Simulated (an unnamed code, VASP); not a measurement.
**One calculation of Se, two programs**

The input POSCAR:

```
Se
1.0
    6.3560819905      0.0000000000      0.0000000000
   -3.1780409952      5.5045284723      0.0000000000
    0.0000000000      0.0000000000      2.3166975812
Se
3
Direct
    1.0000000000      0.0000000000      0.0000000000
    0.3333333333      0.6666666667      0.5000000000
    0.6666666667      0.3333333333      0.5000000000
```

Contents of INCAR.step1:

```
PREC = Accurate
ENCUT = 520
ISMEAR = -1
SIGMA = 0.1
LREAL = False
LASPH = True
NELM = 80
NBANDS = 16
GGA = PE
ALGO = Normal
EDIFF = 1E-4
LWAVE = True
LCHARG = False
```

File INCAR.step2:

```
PREC = Accurate
ENCUT = 520
EDIFF = 1E-6
ISMEAR = -1
SIGMA = 0.1
LREAL = False
LASPH = True
NELM = 80
ALGO = Normal
ISIF = 2
LWAVE = False
LCHARG = True
METAGGA = R2SCAN
LMIXTAU = True
LELF = True
LVHAR = True
NBANDS = 16
ISTART = 1
```

The input KPOINTS:

```
Automatic mesh
0
Gamma
  7 7 15
```

Input for the unnamed code:

```yaml
crystal:
  lattice:
    - [6.3560819905, 0.0, 0.0]
    - [-3.1780409952, 5.5045284723, 0.0]
    - [0.0, 0.0, 2.3166975812]
  atoms:
    - { symbol: Se, position: [1.0, 0.0, 0.0] }
    - { symbol: Se, position: [0.3333333333, 0.6666666667, 0.5] }
    - { symbol: Se, position: [0.6666666667, 0.3333333333, 0.5] }
hamiltonian:
  xc: r2scan
  pseudopotentials:
    kind: paw
    paw:
      Se: "pseudopotentials/Se.paw"
basis:
  ecutwfc: 500
  fft_grid_basis: typed
kpoints:
  mp_grid: { grid: [7, 7, 15], shift: [0, 0, 0] }
magnetization:
  spin_polarized: false
scf:
  occupations: { method: fermi_dirac, width: 0.1 }
  lower_state_search: "off"
output:
  stress: true
```

Alike in both runs: task single point; functional r2SCAN; k mesh 7 × 7 × 15; occupations fermi-dirac, width 0.1 eV; no spin polarisation.

|  | VASP | unnamed code |
| --- | --- | --- |
| version | VASP 6.6.1 | unnamed code |
| potentials or method | VASP PAW PBE potentials, release 64 (Se) | plane waves (500 eV) with PAW, scalar-relativistic |
| plane-wave cutoff (eV) | 520 | 500 |
| valence electrons in the cell | 18 | 48 |

The unnamed code gave:

| Quantity | Value |
| --- | --- |
| pressure (GPa) | 4.6 |
| traceless stress, the component that is largest in VASP (GPa) | 7.30 |

Task: Which values does VASP return?

Result: Pressure (GPa): 4.6; traceless stress, the component that is largest in VASP (GPa): 7.28.

VASP's potentials were made for PBE, not for r2SCAN. The functional is the same, so the differences come from potentials, cutoffs and numerics. VASP's potentials hold 18 valence electrons a cell and the unnamed code's 48, so a difference there can come from the potentials and not from the codes.

How long it took:

|  | unnamed code | VASP |
| --- | --- | --- |
| wall time | 27 s | not given |
| run on | 1 thread | 1 core |
| processor | Intel Xeon Platinum 8259CL (Skylake/Cascade Lake) | Intel Xeon Platinum 8488C (Sapphire Rapids) |
| launch command | `dft run input.yaml --threads 1 --pin off --max-ram 3584MiB --backend cpu --events-out ev --progress --plain --runs-dir out` | `mpirun -np 1 vasp_std > vasp.out` |

Each run was timed once on a host shared with other jobs, which can slow it. A time includes anything else that the run computed. The unnamed code was a development build. These times show the scale of the cost.
